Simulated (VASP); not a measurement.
# Fe (Fm-3m) in VASP: single point with PBE

Aim: the single point of Fe with PBE.

Program: VASP 6.6.1. These are calculated values, not measurements. Logs are shortened: lines on timing, memory, paths and dates and some standing lists are left out, and cuts for length are marked.

### Step 1. The cell of the first run

Symmetry: Fm-3m, No. 225, cubic system. The conventional cell has a = 3.494 Å, b = 3.494 Å, c = 3.494 Å, α = 90.00°, β = 90.00°, γ = 90.00°. Fe (site symmetry m-3m) has 12 Fe at 2.47 Å within 3.3 Å.

This isn't the form of Fe at room conditions, which is bcc.

### Step 2. Single point, PBE, collinear spin, antiferromagnetic start

Input file INCAR:

```
ALGO = Normal
EDIFF = 1E-6
ENCUT = 520
GGA = PE
ISIF = 2
ISMEAR = 0
ISPIN = 2
ISYM = 0
LASPH = T
LCHARG = T
LELF = T
LMAXMIX = 4
LORBIT = 11
LREAL = F
LVHAR = T
LWAVE = F
MAGMOM = 4 -4
NBANDS = 19
NELM = 150
PREC = Accurate
SIGMA = 0.05
```

Input file KPOINTS:

```
k-points
0
Gamma
  8 14 11
```

Input file POSCAR:

```
Fe
1.0
   -1.7470000000     -3.4940000000     -1.7470000000
   -1.7470000000      0.0000000000     -1.7470000000
    1.7470000000      0.0000000000     -1.7470000000
Fe
2
Direct
    0.0000000000      0.0000000000      0.0000000000
    0.5000000000      0.0000000000      0.5000000000
```

Potentials or basis: VASP PAW PBE potentials, release 64 (Fe).

Started as:

```
cat potpaw_PBE.64/Fe/POTCAR > POTCAR
mpirun -np 1 vasp_std > vasp.out
```

OUTCAR:

```text
EDIFF = 1E-6
   ENCUT = 520
   GGA = PE
   ISIF = 2
   ISMEAR = 0
   ISPIN = 2
   ISYM = 0
   LASPH = T
   LORBIT = 11
   LREAL = F
   NELM = 150
   PREC = Accurate

 ion  position               nearest neighbor table
   1  0.000  0.000  0.000-   2 2.47   2 2.47   2 2.47   2 2.47   2 2.47   2 2.47   2 2.47   2 2.47

   2  0.500  0.000  0.500-   1 2.47   1 2.47   1 2.47   1 2.47   1 2.47   1 2.47   1 2.47   1 2.47

IMPORTANT INFORMATION: All symmetrisations will be switched off!
NOSYMM: (Re-)initialisation of all symmetry stuff for point group C_1.

----------------------------------------------------------------------------------------

                                     Primitive cell

  volume of cell :      21.3274

  direct lattice vectors                    reciprocal lattice vectors
    -1.747000000 -3.494000000 -1.747000000     0.000000000 -0.286204923  0.000000000
    -1.747000000  0.000000000 -1.747000000    -0.286204923  0.286204923 -0.286204923
     1.747000000  0.000000000 -1.747000000     0.286204923  0.000000000 -0.286204923

  length of vectors
     4.279258581  2.470631093  2.470631093     0.286204923  0.495721468  0.404754883

  position of ions in fractional coordinates (direct lattice)
     0.000000000  0.000000000  0.000000000
     0.500000000  0.000000000  0.500000000

  ion indices of the primitive-cell ions
   primitive index   ion index
                 1           1
                 2           2

----------------------------------------------------------------------------------------

 KPOINTS: k-points

Automatic generation of k-mesh.
 Grid dimensions read from file:
 generate k-points for:    8   14   11

 Generating k-lattice:

  Cartesian coordinates                     Fractional coordinates (reciprocal lattice)
     0.000000000 -0.035775615  0.000000000     0.125000000  0.000000000  0.000000000
    -0.020443209  0.020443209 -0.020443209     0.000000000  0.071428571  0.000000000
     0.026018629  0.000000000 -0.026018629     0.000000000  0.000000000  0.090909091

  Length of vectors
     0.035775615  0.035408676  0.036795898

  Shift w.r.t. Gamma in fractional coordinates (k-lattice)
     0.000000000  0.000000000  0.000000000

 -----------------------------------------------------------------------------
|                                                                             |
|           W    W    AA    RRRRR   N    N  II  N    N   GGGG   !!!           |
|           W    W   A  A   R    R  NN   N  II  NN   N  G    G  !!!           |
|           W    W  A    A  R    R  N N  N  II  N N  N  G       !!!           |
|           W WW W  AAAAAA  RRRRR   N  N N  II  N  N N  G  GGG   !            |
|           WW  WW  A    A  R   R   N   NN  II  N   NN  G    G                |
|           W    W  A    A  R    R  N    N  II  N    N   GGGG   !!!           |
|                                                                             |
|     Your reciprocal lattice and k-lattice belong to different lattice       |
|     classes:                                                                |
|                                                                             |
|        The reciprocal lattice is simple tetragonal,                         |
|        whereas your k-lattice is simple monoclinic.                         |
|                                                                             |
|     Results are often still useful ...                                      |
|                                                                             |
 -----------------------------------------------------------------------------

 WARNING: IBZKPT: internal override: KBLOWUP is changed to .FALSE.
      ... skipping the blow-up phase ...

 Subroutine IBZKPT returns following result:
 ===========================================

 Found    618 irreducible k-points:

 Following reciprocal coordinates:
            Coordinates               Weight
  0.000000  0.000000  0.000000      1.000000
  0.125000  0.000000  0.000000      2.000000
  0.250000  0.000000  0.000000      2.000000
  0.375000  0.000000  0.000000      2.000000
  0.500000  0.000000  0.000000      1.000000
  0.000000  0.071429  0.000000      2.000000
[... 16 lines left out ...]
  0.125000  0.214286  0.000000      2.000000
  0.250000  0.214286  0.000000      2.000000
 [... further k-points ...]
   k-points           NKPTS =    618   k-points in BZ     NKDIM =    618   number of bands    NBANDS=     19
   number of dos      NEDOS =    301   number of ions     NIONS =      2
   total plane-waves  NPLWV =  10368
   dimension x,y,z NGX =    32 NGY =   18 NGZ =   18
   dimension x,y,z NGXF=    64 NGYF=   36 NGZF=   36
   ions per type =               2
   NGX,Y,Z   is equivalent  to a cutoff of  12.43, 12.11, 12.11 a.u.
   NGXF,Y,Z  is equivalent  to a cutoff of  24.86, 24.22, 24.22 a.u.
 SYSTEM =  unknown system
   PREC   = accura    normal or accurate (medium, high low for compatibility)
   ISTART =      0    job   : 0-new  1-cont  2-samecut
   ICHARG =      2    charge: 1-file 2-atom 10-const
   ISPIN  =      2    spin polarized calculation?
   LNONCOLLINEAR =      F non collinear calculations
   LSORBIT =      F    spin-orbit coupling
   LASPH  =      T    aspherical Exc in radial PAW
   ENCUT  =  520.0 eV  38.22 Ry    6.18 a.u.   7.96  4.59  4.59*2*pi/ulx,y,z
   NELM   =    150;   NELMIN=  2; NELMDL= -5     # of ELM steps
   EDIFF  = 0.1E-05   stopping-criterion for ELM
   LREAL  =      F    real-space projection
   EDIFFG = 0.1E-04   stopping-criterion for IOM
   NSW    =      0    number of steps for IOM
   IBRION =     -1    ionic relax: 0-MD 1-quasi-New 2-CG
   NFREE  =      0    steps in history (QN), initial steepest desc. (CG)
   ISIF   =      2    stress and relaxation
   ISYM   =      0    0-nonsym 1-usesym 2-fastsym
   POTIM  = 0.5000    time-step for ionic-motion
   TEBEG  =    0.0;   TEEND  =   0.0 temperature during run
   PSTRESS=    0.0 pullay stress
   NELECT =      16.0000    total number of electrons
   NUPDOWN=      -1.0000    fix difference up-down
   EMIN   =  10.00;   EMAX   =-10.00  energy-range for DOS
   EFERMI =   0.00;   METHOD = LEGACY
   ISMEAR =     0;   SIGMA  =   0.05  broadening in eV -4-tet -1-fermi 0-gaus
   EFERMI_NEDOS =   21; number of points for ismear=-14 and -15
   IALGO  =     38    algorithm
   IMIX   =      4    mixing-type and parameters
     AMIX     =   0.40;   BMIX     =  1.00
     AMIX_MAG =   1.60;   BMIX_MAG =  1.00
  volume/ion in A,a.u.               =      10.66        71.96
  Fermi-wavevector in a.u.,A,eV,Ry     =   1.487540  2.811043 30.106626  2.212775
  Thomas-Fermi vector in A             =   2.600688
   LORBIT       =     11    0 simple, 1 ext, 2 COOP (PROOUT), +10 PAW based schemes
   GGA     = PE    functional components
   LHFCALC =     F    Hartree Fock is set to
   AEXX    =    0.0000 exact exchange contribution
   IVDW    =     0    specifies the selected vdW correction
   LEPSILON=     F    determine dielectric tensor
   LRPA    =     F    only Hartree local field effects (RPA)
 spin polarized calculation
 Gauss-broadening in eV      SIGMA  =   0.05
  energy-cutoff  :      520.00
  volume of cell :       21.33
 maximum number of plane-waves:       593
   NGX = 15   NGY =  9   NGZ =  9

 number of electron      15.9999987 magnetization      -0.0000666

 number of electron      15.9999987 magnetization       0.0000084

 Free energy of the ion-electron system (eV)
  ---------------------------------------------------
  ext. energy  EPLUGINS =         0.00000000
  ---------------------------------------------------
  free energy    TOTEN  =       -16.24698359 eV

  energy without entropy =      -16.24304419  energy(sigma->0) =      -16.24501389

 E-fermi :   6.6275     XC(G=0): -13.5128

 val. band max:        6.6203456632   @ k =   0.2500  -0.2857   0.2727
 cond. band min:       6.6318772112   @ k =  -0.0000   0.2143   0.2727
 fundamental gap:      0.0115315480
 Fermi energy:         6.6275143419

 spin component 1

 k-point     1 :       0.0000    0.0000    0.0000
  band No.  band energies     occupation
      1      -2.2409      1.00000
      2       1.6827      1.00000
      3       2.3800      1.00000
      4       4.7271      1.00000
      5       4.7288      1.00000
      6       4.9078      1.00000
[... 11 lines left out ...]
     18      32.0288      0.00000
     19      34.5504      0.00000

 k-point     2 :       0.1250    0.0000    0.0000
  band No.  band energies     occupation
      1      -2.0263      1.00000
      2       1.7235      1.00000
      3       2.4578      1.00000
      4       4.7921      1.00000
      5       4.7939      1.00000
      6       4.8061      1.00000
[... 11 lines left out ...]
     18      32.1121      0.00000
     19      33.4099      0.00000

 k-point     3 :       0.2500    0.0000    0.0000
  band No.  band energies     occupation
      1      -1.4028      1.00000
      2       1.7620      1.00000
      3       2.6790      1.00000
      4       4.5275      1.00000
      5       4.9746      1.00000
      6       4.9765      1.00000
[... 11 lines left out ...]
     18      31.3177      0.00000
     19      31.3367      0.00000

 k-point     4 :       0.3750    0.0000    0.0000
  band No.  band energies     occupation
      1      -0.4466      1.00000
      2       1.5071      1.00000
      3       2.9961      1.00000
      4       4.1536      1.00000
      5       5.2194      1.00000
      6       5.2215      1.00000
[... 407 lines left out ...]
     18      30.0384      0.00000
     19      33.3557      0.00000

 k-point    23 :       0.1250    0.2143    0.0000
  band No.  band energies     occupation
      1      -0.9341      1.00000
      2       2.3717      1.00000
      3       2.9008      1.00000
      4       4.2123      1.00000
      5       4.9857      1.00000
      6       5.1796      1.00000
[... 11 lines left out ...]
     18      29.2026      0.00000
     19      32.9772      0.00000

 k-point    24 :       0.2500    0.2143    0.0000
  band No.  band energies     occupation
      1      -1.0141      1.00000
      2       2.3521      1.00000
      3       2.8747      1.00000
      4       4.2154      1.00000
      5       5.0040      1.00000
      6       5.1863      1.00000
[... 11 lines left out ...]
     18      28.9964      0.00000
     19      33.2664      0.00000

 [... further k-points ...]

 spin component 2

 k-point     1 :       0.0000    0.0000    0.0000
  band No.  band energies     occupation
      1      -2.2409      1.00000
      2       1.6827      1.00000
      3       2.3800      1.00000
      4       4.7271      1.00000
      5       4.7288      1.00000
      6       4.9078      1.00000
[... 11 lines left out ...]
     18      32.0288      0.00000
     19      34.5498      0.00000

 k-point     2 :       0.1250    0.0000    0.0000
  band No.  band energies     occupation
      1      -2.0263      1.00000
      2       1.7235      1.00000
      3       2.4578      1.00000
      4       4.7921      1.00000
      5       4.7939      1.00000
      6       4.8061      1.00000
[... 11 lines left out ...]
     18      32.1121      0.00000
     19      33.3551      0.00000

 k-point     3 :       0.2500    0.0000    0.0000
  band No.  band energies     occupation
      1      -1.4028      1.00000
      2       1.7620      1.00000
      3       2.6790      1.00000
      4       4.5275      1.00000
      5       4.9746      1.00000
      6       4.9765      1.00000
[... 11 lines left out ...]
     18      31.3176      0.00000
     19      31.3366      0.00000

 k-point     4 :       0.3750    0.0000    0.0000
  band No.  band energies     occupation
      1      -0.4466      1.00000
      2       1.5071      1.00000
      3       2.9961      1.00000
      4       4.1536      1.00000
      5       5.2194      1.00000
      6       5.2215      1.00000
[... 407 lines left out ...]
     18      30.0384      0.00000
     19      33.3505      0.00000

 k-point    23 :       0.1250    0.2143    0.0000
  band No.  band energies     occupation
      1      -0.9341      1.00000
      2       2.3717      1.00000
      3       2.9008      1.00000
      4       4.2123      1.00000
      5       4.9857      1.00000
      6       5.1796      1.00000
[... 11 lines left out ...]
     18      29.2026      0.00000
     19      32.9772      0.00000

 k-point    24 :       0.2500    0.2143    0.0000
  band No.  band energies     occupation
      1      -1.0141      1.00000
      2       2.3521      1.00000
      3       2.8747      1.00000
      4       4.2154      1.00000
      5       5.0040      1.00000
      6       5.1863      1.00000
[... 11 lines left out ...]
     18      28.9964      0.00000
     19      33.2664      0.00000

 [... further k-points ...]

------------------------ aborting loop because EDIFF is reached ----------------------------------------

  FORCE on cell =-STRESS in cart. coord.  units (eV):
  Direction    XX          YY          ZZ          XY          YZ          ZX
  --------------------------------------------------------------------------------------
  -------------------------------------------------------------------------------------
  Total       -0.8383960      1.2081685     -0.8383129     -0.0001776     -0.0001774     -0.0112200
  in kB      -62.9826717     90.7610248    -62.9764274     -0.0133403     -0.0133281     -0.8428790
  external PRESSURE =     -11.7326914 kB  Pullay stress =       0.0000000 kB

 VOLUME and BASIS-vectors are now :
 -----------------------------------------------------------------------------
  energy-cutoff  :      520.00
  volume of cell :       21.33
      direct lattice vectors                 reciprocal lattice vectors
    -1.747000000 -3.494000000 -1.747000000     0.000000000 -0.286204923  0.000000000
    -1.747000000  0.000000000 -1.747000000    -0.286204923  0.286204923 -0.286204923
     1.747000000  0.000000000 -1.747000000     0.286204923  0.000000000 -0.286204923

 POSITION                                       TOTAL-FORCE (eV/Angst)
 -----------------------------------------------------------------------------------
      0.00000      0.00000      0.00000         0.000000      0.000000     -0.000001
      0.00000     -1.74700     -1.74700        -0.000000     -0.000000      0.000001
 -----------------------------------------------------------------------------------
    total drift:                                0.000001      0.000000     -0.000001

  FREE ENERGIE OF THE ION-ELECTRON SYSTEM (eV)
  ---------------------------------------------------
  free  energy   TOTEN  =       -16.2469835876 eV

  energy  without entropy=      -16.2430441867  energy(sigma->0) =      -16.24501389

 total charge

# of ion       s       p       d       tot
------------------------------------------
    1        0.520   0.604   6.275   7.399
    2        0.520   0.604   6.275   7.399
--------------------------------------------------
tot          1.039   1.208  12.550  14.797

 magnetization (x)

# of ion       s       p       d       tot
------------------------------------------
    1        0.017   0.030   1.291   1.339
    2       -0.017  -0.030  -1.291  -1.339
--------------------------------------------------
tot          0.000   0.000   0.000   0.000
```

It took 4.9 min on 1 thread of Intel Xeon 6975P-C (Granite Rapids), shared host; peak memory 0.42 GiB.

What came out:

| Item | Value |
| --- | --- |
| Free energy | -16.2470 eV |
| Pressure | -1.2 GPa |
| Band gap on the k mesh | zero (filled and empty bands overlap) |
| Net moment | 0.00 μB per cell |
| Site moments | Fe +1.34, -1.34 μB |
| Valence electrons inside the program's atomic spheres | Fe 7.40 |

Caveat: the stress differs along the axes, from -6 to 9 GPa; the antiferromagnetic order is the one typed at the start, and another may lie lower.
